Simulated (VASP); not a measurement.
A run of VASP 6.6.1 is set up as follows.

Contents of INCAR:

```
SYSTEM = Ge2Pt3
  PREC = Accurate
  ENCUT = 520
  EDIFF = 1E-7
  ISMEAR = 0
  SIGMA = 0.1
  LREAL = .FALSE.
  LASPH = .TRUE.
  NELM = 100
  ALGO = Fast
  ISIF = 2
  LWAVE = .FALSE.
  LCHARG = .FALSE.
  GGA = PE
  NBANDS = 37
```

The input KPOINTS:

```
regular mesh
0
G
  10 10 6
  0 0 0
```

File POSCAR:

```
Ge2Pt3
1.0
    3.8579893467      0.0000000000      0.0000000000
    0.0000000000      3.8579893467      0.0000000000
    0.0000000000      0.0000000000      6.2466201973
Ge Pt
2 3
Direct
    0.0000000000      0.0000000000      0.7158677383
    0.5000000000      0.5000000000      0.2744416774
    0.5000000000      0.0000000000      0.9745042637
    0.0000000000      0.5000000000      0.9745042637
    0.0000000000      0.0000000000      0.3306819768
```

Potentials or basis: VASP PAW PBE potentials, release 64 (Ge_d, Pt).

Command:

```bash
$ cat potpaw_PBE.64/Ge_d/POTCAR potpaw_PBE.64/Pt/POTCAR > POTCAR
$ mpirun -np 1 vasp_std > vasp.out
```

**Question.** Estimate the band gap on the k mesh.

**Answer.** Zero (bands 29 and 30 overlap by 2.34 eV).

**Question.** Predict the largest force.

**Answer.** 0.013 eV/Å.

Forces on the atoms (eV/Å):
```
Ge   0.000  0.000 -0.009
Ge   0.000  0.000  0.012
Pt   0.000  0.000  0.005
Pt   0.000  0.000  0.005
Pt   0.000  0.000 -0.013
```

Caveat: spin-orbit coupling is left out, which moves the levels of the heavy elements.

Run time: the PBE single point behind this (5 atoms in its input) took 5.1 min on one MPI rank of Intel Xeon Platinum 8488C (Sapphire Rapids). The host was shared, so the time is rough.
